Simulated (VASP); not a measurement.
Write the native input for VASP 6.6.1 that does the following.

| Property | Result |
| --- | --- |
| Task | single point |
| Functional | PBE |
| Potentials or basis | VASP PAW PBE potentials, release 64 (Si, Ge_d) |
| Cutoff | 410 eV |
| k mesh | 1 × 1 × 1 |
| Occupations | fermi-dirac, width 0.01 eV |
| Spin | no spin polarisation |
| Dipole correction | no |
| Further INCAR settings | LREAL = Auto; ALGO = Normal; EDIFF = 1e-06; NBANDS = 88 |

The structure of Si30Ge (a cell with a defect) lies in POSCAR:

```
Si30Ge
1.0
   -5.4697269700      5.4697269700      5.4697269700
    5.4697269700     -5.4697269700      5.4697269700
    5.4697269700      5.4697269700     -5.4697269700
Si Ge
30 1
Direct
   -0.0005095318      0.0013843470      0.2508973496
   -0.0004735154      0.2497147495      0.0025036899
   -0.0010467616      0.4993598428      0.7460364150
   -0.0001743231      0.7437455329      0.5004082498
    0.2449533601     -0.0026630214     -0.0017063009
    0.2487396551      0.2507789708      0.7493393221
    0.2488724771      0.7486567469      0.2520064544
    0.4973942968     -0.0028172339      0.7488848205
    0.4910518413      0.2501471294      0.5005098088
    0.4896163949      0.4993247405      0.2523954134
    0.4974136762      0.7478186795     -0.0020233185
    0.7466987881      0.0012895525      0.5001330076
    0.7555857948      0.2550301885      0.2560792353
    0.7459861383      0.4991787552      0.0035999969
    0.7402463637      0.7484640499      0.7496464673
   -0.0023512143     -0.0036246782      0.5001277971
    0.0055816314      0.2505690883      0.2516402569
   -0.0030786729      0.4991693397     -0.0013893747
   -0.0097163899      0.7444280167      0.7454969914
    0.2471840016      0.0018106937      0.2522250210
    0.2470710161      0.2510694789      0.0024583494
    0.2530318255      0.4993797707      0.7504087539
    0.2542048273      0.7481238136      0.5004472828
    0.5008537931      0.0022898766      0.0032457744
    0.4953432804      0.2499383438      0.7487220153
    0.4951165780      0.7474653712      0.2506088526
    0.7445867997     -0.0032777687      0.7496015839
    0.7452111453      0.2543201896      0.5004183052
    0.7441617328      0.4993479592      0.2566107061
    0.7447293114      0.7484745623     -0.0019974489
    0.3723317473      0.4991508744      0.5004935374
```

These files were run (other wordings do the same):

INCAR

```
SYSTEM = Si30Ge
ALGO     = Normal         ! electronic algorithm
EDIFF    = 1E-6           ! SCF threshold, eV
ENCUT    = 410            ! plane-wave cutoff, eV
GGA      = PE             ! functional
GGA_COMPAT= .FALSE.      
ISIF     = 2              ! what is computed and relaxed
ISMEAR   = -1             ! smearing method
LASPH    = .TRUE.         ! aspherical terms in the spheres
LCHARG   = .FALSE.        ! write CHGCAR
LREAL    = Auto         
LWAVE    = .FALSE.        ! write WAVECAR
NBANDS   = 88             ! bands
NELM     = 120            ! most SCF steps
PREC     = Accurate       ! precision mode
SIGMA    = 0.01           ! smearing width, eV
```

KPOINTS

```
k-points
0
G
  1 1 1
  0 0 0
```

Potentials or basis: VASP PAW PBE potentials, release 64 (Si, Ge_d).

The run is started by

```bash
$ cat potpaw_PBE.64/Si/POTCAR potpaw_PBE.64/Ge_d/POTCAR > POTCAR
$ mpirun -np 1 vasp_gam > vasp.out
```

Results of the run:

The pressure is -1.2 GPa and the largest force is 0.022 eV/Å.

Caveat: the k points lie up to 0.81 Å⁻¹ apart, too coarse for converged energies, forces and pressures.

Wall time 88 s on 1 thread of Intel Xeon 8481C, on a shared host, peak memory 0.51 GiB.
